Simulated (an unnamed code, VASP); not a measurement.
# Two plane-wave programs on Ti4AlC3

```
Ti Al C
1.0
     3.07345    0.00000    0.00000
    -1.53673    2.66169    0.00000
     0.00000    0.00000   23.55752
Ti Al C
8 2 6
Cartesian
  0.0000 1.7745 1.2000
  1.5367 0.8872 22.3575
  1.5367 0.8872 12.9788
  0.0000 1.7745 10.5787
  0.0000 0.0000 3.6063
  0.0000 0.0000 19.9513
  0.0000 0.0000 15.3850
  0.0000 0.0000 8.1725
  0.0000 1.7745 5.8894
  1.5367 0.8872 17.6681
  0.0000 0.0000 0.0000
  0.0000 0.0000 11.7788
  1.5367 0.8872 2.5471
  0.0000 1.7745 21.0104
  0.0000 1.7745 14.3259
  1.5367 0.8872 9.2316
```

Alike in both runs: functional r2SCAN; k mesh 15 × 15 × 2; occupations gaussian, width 0.1 eV; no spin polarisation.

The unnamed code relaxed the structure, and its values are those at the end. VASP's run is a single point on that final structure, the one shown.

```csv
,VASP,unnamed code
version,VASP 6.6.1,unnamed code
potentials or method,"VASP PAW PBE potentials, release 64 (Ti_sv, Al, C)","scalar-relativistic, plane waves, PAW"
plane-wave cutoff (eV),520,500
valence electrons in the cell,126,126
```

```csv
,VASP,unnamed code,unnamed code less VASP
gap on the k mesh at the Fermi level (eV),none,none,-
pressure (GPa),0.6,0.0,-0.60
rms of the force components (eV/Å),0.023,0.000,-0.0230
```

VASP's potentials were made for PBE, not for r2SCAN. A gap of «none» marks a metal or a gap that the smearing closes.

Time and hardware:

- unnamed code: 78 s of wall time on 4 threads of an Intel Xeon 6975P-C (Granite Rapids), started by `dft run input.yaml --threads 4 --pin off --max-ram 10240MiB --backend cpu --events-out ev --progress --plain --runs-dir out`.

Each run was timed once on a shared host, so it is rough. The unnamed code's time covers its whole relaxation, of 7 steps. The unnamed code was a development build. These times show the scale of the cost.
